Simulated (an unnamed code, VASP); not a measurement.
Two plane-wave programs on GeSO

```
CELL_PARAMETERS angstrom
3.15814 0.00000 0.00000
-1.57907 2.73503 0.00000
0.00000 0.00000 28.65269
ATOMIC_POSITIONS crystal
Ge 0.00000 0.00000 0.32002
O 0.33333 0.66667 0.35167
S 0.66667 0.33333 0.27063
```

Alike in both runs: task single point; functional PBE; k mesh 12 × 12 × 1; no spin polarisation.

|  | VASP | unnamed code |
| --- | --- | --- |
| version | VASP 6.6.1 | unnamed code |
| potentials or method | VASP PAW PBE potentials, release 64 (Ge_d, O, S) | plane waves, PAW |
| plane-wave cutoff (eV) | 520 | 420 |
| occupations | gaussian, width 0.01 eV | fixed |
| valence electrons in the cell | 26 | 26 |

```csv
,VASP,unnamed code,unnamed code less VASP
gap on the k mesh at the Fermi level (eV),0.66,0.68,+0.015
rms of the force components (eV/Å),0.212,0.212,-0.0004
```

Atom by atom the forces differ by 0.024 eV/Å (rms over components).

Cost of the runs:

- unnamed code: 7.2 s of wall time on 2 threads of an Arm Neoverse V1, started by `dft run input.yaml --threads 2 --pin off --max-ram 2764MiB --backend cpu --events-out ev --progress --plain --runs-dir out`.

Each run was timed once on a host shared with other jobs, which can slow it. A run may also have computed things that aren't shown. The unnamed code was a development build. These times show the scale of the cost.
